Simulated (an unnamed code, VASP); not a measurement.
**One calculation of MgCd3O, two programs**

INCAR

```
SYSTEM = MgCd3O
PREC = Accurate
ENCUT = 600
EDIFF = 1E-7
ISMEAR = 0
SIGMA = 0.1
LREAL = .FALSE.
LASPH = .TRUE.
NELM = 120
ALGO = Normal
ISIF = 3
LWAVE = .FALSE.
LCHARG = .FALSE.
GGA = PE
IBRION = 2
NSW = 90
EDIFFG = -0.04
GGA_COMPAT = .FALSE.
NELMIN = 4
```

KPOINTS

```
Automatic mesh
0
G
  4 4 4
  0 0 0
```

File POSCAR:

```
MgCd3O
1.0
    4.4126052300      0.0000000000      0.0000000000
    0.0000000000      4.4126052300      0.0000000000
    0.0000000000      0.0000000000      4.4126052300
Mg Cd O
1 3 1
Direct
    0.5000000000      0.5000000000      0.5000000000
    0.5000000000      0.0000000000      0.0000000000
    0.0000000000      0.5000000000      0.0000000000
    0.0000000000      0.0000000000      0.5000000000
    0.0000000000      0.0000000000      0.0000000000
```

Input for the unnamed code:

```yaml
crystal:
  lattice:
    - [4.41260523, 0.0, 0.0]
    - [0.0, 4.41260523, 0.0]
    - [0.0, 0.0, 4.41260523]
  atoms:
    - { symbol: Mg, position: [0.5, 0.5, 0.5] }
    - { symbol: Cd, position: [0.5, 0.0, 0.0] }
    - { symbol: Cd, position: [0.0, 0.5, 0.0] }
    - { symbol: Cd, position: [0.0, 0.0, 0.5] }
    - { symbol: O, position: [0.0, 0.0, 0.0] }
basis:
  ecutwfc: 420
kpoints:
  mp_grid: { grid: [4, 4, 4] }
hamiltonian:
  xc: pbe
scf:
  occupations: { method: gaussian, width: 0.1 }
  lower_state_search: "off"
output:
  forces: true
  stress: true
  eigenvalues: true
relax:
  adjacent_minimum: "off"
  f_tol: 0.04
  max_steps: 70
  cell: { stress_tol: 0.4 }
```

Change from the starting cell: species swapped into the KMnF3 type (Pm-3m, No. 221).

Alike in both runs: task relaxation of cell and atoms; functional PBE; k mesh 4 × 4 × 4; occupations gaussian, width 0.1 eV; no spin polarisation.

|  | VASP | unnamed code |
| --- | --- | --- |
| version | VASP 6.6.1 | unnamed code |
| potentials or method | VASP PAW PBE potentials, release 64 (Mg, Cd, O), cutoff 600 eV | scalar-relativistic, plane waves, PAW |
| valence electrons in the cell | 44 | 76 |

|  | VASP | unnamed code | unnamed code less VASP |
| --- | --- | --- | --- |
| gap on the k mesh at the Fermi level, each at its own relaxed structure (eV) | none | none | - |
| relaxed volume (Å³/atom) | 20.74 | 20.65 | -0.091 |
| relaxed length of the cell vector where the two differ most in proportion (Å) | 4.698 | 4.691 | -0.0069 |

A gap of «none» marks a metal or a gap that the smearing closes. VASP's potentials hold 44 valence electrons a cell and the unnamed code's 76, so a difference there can come from the potentials and not from the codes.

Noted on VASP's run: the volume moved by over 15 %.

Cost of the runs:

- unnamed code: 36 s of wall time on 1 thread of an Intel Xeon at 2.5 GHz (Skylake/Cascade Lake), started by `dft run input.yaml --threads 1 --pin off --max-ram 2560MiB --backend cpu --events-out ev --progress --plain --runs-dir out`.

Each time is that of a single run on a shared host, so it is rough. The unnamed code's time covers its whole relaxation, of 7 steps. The unnamed code was a development build. These times show the scale of the cost.
